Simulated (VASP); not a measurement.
# W3F in VASP: relaxation of the atoms with LDA

Aim: the relaxation of the atoms of W3F with LDA.

All numbers are computed with VASP 6.6.1; they aren't measurements. Logs are shortened: lines on timing, memory, paths and dates and some standing lists are left out, and cuts for length are marked.

## 1. The cell of the first run

The cell holds a slab with vacuum, 4 atoms: a = 2.809 Å, b = 2.809 Å, c = 19.356 Å, α = 90.00°, β = 90.00°, γ = 90.00°.

## 2. Relaxation of the atoms, LDA

INCAR

```
PREC = Accurate
ENCUT = 520
EDIFF = 1E-7
ISMEAR = 0
SIGMA = 0.1
LREAL = F
LASPH = T
NELM = 120
ALGO = Normal
ISIF = 2
LWAVE = F
LCHARG = F
LDIPOL = T
IDIPOL = 3
DIPOL = 0.5 0.5 0.350
IBRION = 2
NSW = 36
EDIFFG = -0.025
GGA_COMPAT = F
NELMIN = 4
NELMDL = -8
```

KPOINTS

```
regular mesh
0
Gamma
  9 9 1
```

POSCAR

```
W3F
1.0
    2.8090103839      0.0000000000      0.0000000000
    0.0000000000      2.8090103839      0.0000000000
    0.0000000000      0.0000000000     19.3563923807
W F
3 1
Selective dynamics
Direct
    0.5000000000      0.5000000000      0.2066500782  F F F
    0.0000000000      0.0000000000      0.3062611925  F F F
    0.5000000000      0.5000000000      0.4058810250  F F F
    0.8333333333      0.8333333333      0.4795859638  F F T
```

Potentials or basis: VASP PAW LDA potentials, release 64 (W_sv, F).

Run with:

```
cat potpaw_LDA.64/W_sv/POTCAR potpaw_LDA.64/F/POTCAR > POTCAR
mpirun -np 1 vasp_std > vasp.out
```

OUTCAR:

```text
PREC = Accurate
   ENCUT = 520
   EDIFF = 1E-7
   ISMEAR = 0
   LREAL = F
   LASPH = T
   NELM = 120
   ISIF = 2
   IBRION = 2
   NSW = 36
   EDIFFG = -0.025
   NELMIN = 4
   NELMDL = -8

 ion  position               nearest neighbor table
   1  0.500  0.500  0.207-   2 2.77   2 2.77   2 2.77   2 2.77
   2  0.000  0.000  0.306-   1 2.77   1 2.77   1 2.77   1 2.77   3 2.77   3 2.77   3 2.77   3 2.77

   3  0.500  0.500  0.406-   4 1.95   4 2.53   4 2.53   2 2.77   2 2.77   2 2.77   2 2.77
   4  0.833  0.833  0.480-   3 1.95   3 2.53   3 2.53

  LATTYP: Found a simple tetragonal cell.
 ALAT       =     2.8090103839
 C/A-ratio  =     6.8908226512

  Lattice vectors:

 A1 = (   2.8090103839,   0.0000000000,   0.0000000000)
 A2 = (   0.0000000000,   2.8090103839,   0.0000000000)
 A3 = (   0.0000000000,   0.0000000000,  19.3563923807)

Analysis of symmetry for initial positions (statically):
=====================================================================
 Subroutine PRICEL returns:
 Original cell was already a primitive cell.

 Routine SETGRP: Setting up the symmetry group for a
 simple tetragonal supercell.

 Subroutine GETGRP returns: Found  2 space group operations
 (whereof  2 operations were pure point group operations)
 out of a pool of 16 trial point group operations.

The static configuration has the point symmetry C_1h.

Analysis of symmetry for dynamics (positions and initial velocities):
=====================================================================
 Subroutine PRICEL returns:
 Original cell was already a primitive cell.

 Routine SETGRP: Setting up the symmetry group for a
 simple tetragonal supercell.

 Subroutine GETGRP returns: Found  2 space group operations
 (whereof  2 operations were pure point group operations)
 out of a pool of 16 trial point group operations.

The dynamic configuration has the point symmetry C_1h.

Analysis of constrained symmetry for selective dynamics:
=====================================================================
 Subroutine PRICEL returns:
 Original cell was already a primitive cell.

 Routine SETGRP: Setting up the symmetry group for a
 simple tetragonal supercell.

 Subroutine GETGRP returns: Found  2 space group operations
 (whereof  2 operations were pure point group operations)
 out of a pool of 16 trial point group operations.

The constrained configuration has the point symmetry C_1h.

 Subroutine INISYM returns: Found  2 space group operations
 (whereof  2 operations are pure point group operations),
 and found     1 'primitive' translations

----------------------------------------------------------------------------------------

                                     Primitive cell

  volume of cell :     152.7324

  direct lattice vectors                    reciprocal lattice vectors
     2.809010384  0.000000000  0.000000000     0.355997260  0.000000000  0.000000000
     0.000000000  2.809010384  0.000000000     0.000000000  0.355997260  0.000000000
     0.000000000  0.000000000 19.356392381     0.000000000  0.000000000  0.051662520

  length of vectors
     2.809010384  2.809010384 19.356392381     0.355997260  0.355997260  0.051662520

  position of ions in fractional coordinates (direct lattice)
     0.500000000  0.500000000  0.206650078
     0.000000000  0.000000000  0.306261193
     0.500000000  0.500000000  0.405881025
     0.833333333  0.833333333  0.479585964

  ion indices of the primitive-cell ions
   primitive index   ion index
                 1           1
                 2           2
                 3           3
                 4           4

----------------------------------------------------------------------------------------

 KPOINTS: regular mesh

Automatic generation of k-mesh.
 Grid dimensions read from file:
 generate k-points for:    9    9    1

 Generating k-lattice:

  Cartesian coordinates                     Fractional coordinates (reciprocal lattice)
     0.039555251  0.000000000  0.000000000     0.111111111  0.000000000  0.000000000
     0.000000000  0.039555251  0.000000000     0.000000000  0.111111111  0.000000000
     0.000000000  0.000000000  0.051662520     0.000000000  0.000000000  1.000000000

  Length of vectors
     0.039555251  0.039555251  0.051662520

  Shift w.r.t. Gamma in fractional coordinates (k-lattice)
     0.000000000  0.000000000  0.000000000

 Subroutine IBZKPT returns following result:
 ===========================================

 Found     25 irreducible k-points:

 Following reciprocal coordinates:
            Coordinates               Weight
  0.000000  0.000000  0.000000      1.000000
  0.111111  0.000000  0.000000      4.000000
  0.222222  0.000000  0.000000      4.000000
  0.333333  0.000000  0.000000      4.000000
  0.444444  0.000000  0.000000      4.000000
  0.111111  0.111111  0.000000      2.000000
[... 16 lines left out ...]
 -0.333333  0.444444  0.000000      4.000000
  0.444444  0.444444  0.000000      2.000000
   k-points           NKPTS =     25   k-points in BZ     NKDIM =     25   number of bands    NBANDS=     29
   number of dos      NEDOS =    301   number of ions     NIONS =      4
   total plane-waves  NPLWV =  82944
   dimension x,y,z NGX =    24 NGY =   24 NGZ =  144
   dimension x,y,z NGXF=    48 NGYF=   48 NGZF=  288
   ions per type =               3   1
   NGX,Y,Z   is equivalent  to a cutoff of  14.20, 14.20, 12.37 a.u.
   NGXF,Y,Z  is equivalent  to a cutoff of  28.41, 28.41, 24.74 a.u.
 SYSTEM =  unknown system
   PREC   = accura    normal or accurate (medium, high low for compatibility)
   ISTART =      0    job   : 0-new  1-cont  2-samecut
   ICHARG =      2    charge: 1-file 2-atom 10-const
   ISPIN  =      1    spin polarized calculation?
   LNONCOLLINEAR =      F non collinear calculations
   LSORBIT =      F    spin-orbit coupling
   LASPH  =      T    aspherical Exc in radial PAW
   ENCUT  =  520.0 eV  38.22 Ry    6.18 a.u.   5.22  5.22 35.99*2*pi/ulx,y,z
   NELM   =    120;   NELMIN=  4; NELMDL= -8     # of ELM steps
   EDIFF  = 0.1E-06   stopping-criterion for ELM
   LREAL  =      F    real-space projection
   EDIFFG = -.3E-01   stopping-criterion for IOM
   NSW    =     36    number of steps for IOM
   IBRION =      2    ionic relax: 0-MD 1-quasi-New 2-CG
   NFREE  =      1    steps in history (QN), initial steepest desc. (CG)
   ISIF   =      2    stress and relaxation
   ISYM   =      2    0-nonsym 1-usesym 2-fastsym
   POTIM  = 0.5000    time-step for ionic-motion
   TEBEG  =    0.0;   TEEND  =   0.0 temperature during run
   PSTRESS=    0.0 pullay stress
   NELECT =      49.0000    total number of electrons
   NUPDOWN=      -1.0000    fix difference up-down
   EMIN   =  10.00;   EMAX   =-10.00  energy-range for DOS
   EFERMI =   0.00;   METHOD = LEGACY
   ISMEAR =     0;   SIGMA  =   0.10  broadening in eV -4-tet -1-fermi 0-gaus
   EFERMI_NEDOS =   21; number of points for ismear=-14 and -15
   IALGO  =     38    algorithm
   IMIX   =      4    mixing-type and parameters
     AMIX     =   0.40;   BMIX     =  1.00
     AMIX_MAG =   1.60;   BMIX_MAG =  1.00
  volume/ion in A,a.u.               =      38.18       257.67
  Fermi-wavevector in a.u.,A,eV,Ry     =   1.120718  2.117851 17.089049  1.256010
  Thomas-Fermi vector in A             =   2.257367
   LORBIT       =      0    0 simple, 1 ext, 2 COOP (PROOUT), +10 PAW based schemes
   GGA     = CA    functional components
   LHFCALC =     F    Hartree Fock is set to
   AEXX    =    0.0000 exact exchange contribution
   IVDW    =     0    specifies the selected vdW correction
   LEPSILON=     F    determine dielectric tensor
   LRPA    =     F    only Hartree local field effects (RPA)
 conjugate gradient relaxation of ions
 non-spin polarized calculation
 Gauss-broadening in eV      SIGMA  =   0.10
  energy-cutoff  :      520.00
  volume of cell :      152.73
 maximum number of plane-waves:      4159
 NGX is ok and might be reduce to    24

 dipolmoment           0.000000      0.000000     -0.165480 electrons x Angstroem

--------------------------------------- Ionic step        1  -------------------------------------------

 number of electron      49.0000014 magnetization

 Free energy of the ion-electron system (eV)
  ---------------------------------------------------
  ext. energy  EPLUGINS =         0.00000000
  ---------------------------------------------------
  free energy    TOTEN  =       -43.35867119 eV

  energy without entropy =      -43.33238030  energy(sigma->0) =      -43.34552575

------------------------ aborting loop because EDIFF is reached ----------------------------------------

  FORCE on cell =-STRESS in cart. coord.  units (eV):
  Direction    XX          YY          ZZ          XY          YZ          ZX
  --------------------------------------------------------------------------------------
  -------------------------------------------------------------------------------------
  Total       -3.3637073     -3.3637073      1.1007006      1.9830091      1.6367461      1.6367460
  in kB      -35.2856138    -35.2856138     11.5464548     20.8019561     17.1696238     17.1696237
  external PRESSURE =     -19.6749242 kB  Pullay stress =       0.0000000 kB
[... 61 lines left out ...]
  energy  without entropy=      -43.3690326854  energy(sigma->0) =      -43.38300040

--------------------------------------- Ionic step        3  -------------------------------------------

 number of electron      49.0000015 magnetization

 dipolmoment           0.000000      0.000000      0.044066 electrons x Angstroem

 Free energy of the ion-electron system (eV)
  ---------------------------------------------------
  ext. energy  EPLUGINS =         0.00000000
  ---------------------------------------------------
  free energy    TOTEN  =       -43.39937499 eV

  energy without entropy =      -43.37086291  energy(sigma->0) =      -43.38511895

 E-fermi :   0.1728     XC(G=0):  -5.8303

 val. band max:        0.1501295480   @ k =   0.1111   0.0000   0.0000
 cond. band min:       0.2025466569   @ k =  -0.2222   0.3333   0.0000
 fundamental gap:      0.0524171090
 Fermi energy:         0.1727686471

 k-point     1 :       0.0000    0.0000    0.0000
  band No.  band energies     occupation
      1     -73.6999      2.00000
      2     -73.1082      2.00000
      3     -72.7143      2.00000
      4     -38.5075      2.00000
      5     -37.8654      2.00000
      6     -37.8068      2.00000
[... 757 lines left out ...]
     28       3.9895      0.00000
     29       4.2875      0.00000

 [... further k-points ...]

------------------------ aborting loop because EDIFF is reached ----------------------------------------

 vacuum level on the upper side and lower side of the slab       (xc-potential included)         0.482        -0.500

  FORCE on cell =-STRESS in cart. coord.  units (eV):
  Direction    XX          YY          ZZ          XY          YZ          ZX
  --------------------------------------------------------------------------------------
  -------------------------------------------------------------------------------------
  Total       -4.0701314     -4.0701314     -0.6589343      1.5195810      0.9805272      0.9805272
  in kB      -42.6960704    -42.6960704     -6.9122846     15.9405512     10.2858243     10.2858249
  external PRESSURE =     -30.7681418 kB  Pullay stress =       0.0000000 kB

 VOLUME and BASIS-vectors are now :
 -----------------------------------------------------------------------------
  energy-cutoff  :      520.00
  volume of cell :      152.73
      direct lattice vectors                 reciprocal lattice vectors
     2.809010384  0.000000000  0.000000000     0.355997260  0.000000000  0.000000000
     0.000000000  2.809010384  0.000000000     0.000000000  0.355997260  0.000000000
     0.000000000  0.000000000 19.356392381     0.000000000  0.000000000  0.051662520
[... 10 lines left out ...]
  FREE ENERGIE OF THE ION-ELECTRON SYSTEM (eV)
  ---------------------------------------------------
  free  energy   TOTEN  =       -43.3993749850 eV

  energy  without entropy=      -43.3708629130  energy(sigma->0) =      -43.38511895

 reached required accuracy - stopping structural energy minimisation

 vacuum level on the upper side and lower side of the slab         6.170         5.159
```

It took 9.9 min on 1 thread of Intel Xeon 8259CL, shared host; peak memory 0.25 GiB.

What came out:

| Property | Result |
| --- | --- |
| Free energy | -43.3994 eV |
| Energy gained by relaxing | 10.2 meV/atom |
| Ionic steps | 3 |
| Band gap on the k mesh | zero (an odd number of electrons rules out a gap without spin polarisation) |

Step by step:
```
step  energy change (eV)  largest force on free atoms (eV/Å)  pressure (GPa)
   1              0.0000                              1.1422           -1.97
   2             -0.0383                              0.2662           -2.82
   3             -0.0407                              0.0006           -3.08
```

Final structure:
```xyz
4
Lattice="2.8090 0.0000 0.0000 0.0000 2.8090 0.0000 0.0000 0.0000 19.3564" Properties=species:S:1:pos:R:3 pbc="T T T"
W     1.4045    1.4045    4.0000
W     0.0000    0.0000    5.9281
W     1.4045    1.4045    7.8564
F     2.3408    2.3408    9.3564
```

Levels at points of the mesh, in eV from the Fermi level:
```
           k point  band 21  band 22  band 23  band 24  band 25  band 26  band 27  band 28  band 29
(0.00, 0.00, 0.00)    -2.87    -1.19    -0.76    -0.20    -0.11     0.82     1.63     2.01     2.11
```

Caveat: spin-orbit coupling is left out, which moves the levels of the heavy elements.

The gap in the log of VASP goes by the Fermi energy; the results here count the filled bands.